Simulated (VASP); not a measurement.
A run of VASP 6.6.1:

The input POSCAR:

```
CaB2H8
1.0
    6.9788680000      0.0000000000      0.0000000000
    0.0000000000      6.9788680000      0.0000000000
    0.0000000000      0.0000000000      4.3619550000
Ca B H
2 4 16
Direct
    0.0000000000      0.5000000000      0.5000000000
    0.5000000000      0.0000000000      0.0000000000
    0.7983840000      0.6836300000      0.0000000000
    0.2016160000      0.3163700000      0.0000000000
    0.3163700000      0.7983840000      0.5000000000
    0.6836300000      0.2016160000      0.5000000000
    0.6231780000      0.6951130000      0.0000000000
    0.3768220000      0.3048870000      0.0000000000
    0.3048870000      0.6231780000      0.5000000000
    0.6951130000      0.3768220000      0.5000000000
    0.8663530000      0.7611090000      0.7731070000
    0.1336470000      0.2388910000      0.7731070000
    0.2388910000      0.8663530000      0.2731070000
    0.7611090000      0.1336470000      0.2731070000
    0.8663530000      0.7611090000      0.2268930000
    0.1336470000      0.2388910000      0.2268930000
    0.2388910000      0.8663530000      0.7268930000
    0.7611090000      0.1336470000      0.7268930000
    0.8286000000      0.5099400000      0.0000000000
    0.1714000000      0.4900600000      0.0000000000
    0.4900600000      0.8286000000      0.5000000000
    0.5099400000      0.1714000000      0.5000000000
```

File INCAR.step1:

```
PREC     = Accurate       # precision mode
ENCUT    = 520            # plane-wave cutoff, eV
ISMEAR   = -1             # smearing method
SIGMA    = 0.02           # smearing width, eV
LREAL    = Auto         
LASPH    = True           # aspherical terms in the spheres
NELM     = 100            # most SCF steps
NBANDS   = 41             # bands
GGA      = PE             # functional
ALGO     = Normal         # electronic algorithm
EDIFF    = 1E-4           # SCF threshold, eV
LWAVE    = True           # write WAVECAR
LCHARG   = False          # write CHGCAR
```

INCAR.step2

```
PREC     = Accurate       # precision mode
ENCUT    = 520            # plane-wave cutoff, eV
EDIFF    = 1E-8           # SCF threshold, eV
ISMEAR   = -1             # smearing method
SIGMA    = 0.02           # smearing width, eV
LREAL    = Auto         
LASPH    = True           # aspherical terms in the spheres
NELM     = 100            # most SCF steps
ALGO     = Normal         # electronic algorithm
ISIF     = 2              # what is computed and relaxed
LWAVE    = False          # write WAVECAR
LCHARG   = False          # write CHGCAR
METAGGA  = R2SCAN         # meta-GGA
LMIXTAU  = True         
LEFG     = True         
NBANDS   = 41             # bands
ISTART   = 1
```

The input KPOINTS:

```
Automatic mesh
0
Gamma
  4 4 7
```

Potentials or basis: VASP PAW PBE potentials, release 64 (Ca_sv, B, H).

Launch:

```console
$ cat potpaw_PBE.64/Ca_sv/POTCAR potpaw_PBE.64/B/POTCAR potpaw_PBE.64/H/POTCAR > POTCAR
$ cp INCAR.step1 INCAR
$ mpirun -np 1 vasp_std > vasp.out
$ cp INCAR.step2 INCAR
$ mpirun -np 1 vasp_std > vasp.out
```

Hardware: 1 thread of Intel(R) Xeon(R) Platinum 8488C (Sapphire Rapids) (shared host).

Problem. How long does it take, and how much memory?

Solution. Run time: 14 min on 1 thread of Intel(R) Xeon(R) Platinum 8488C (Sapphire Rapids) (shared host), peak memory 0.39 GiB. Counts: k points 24.
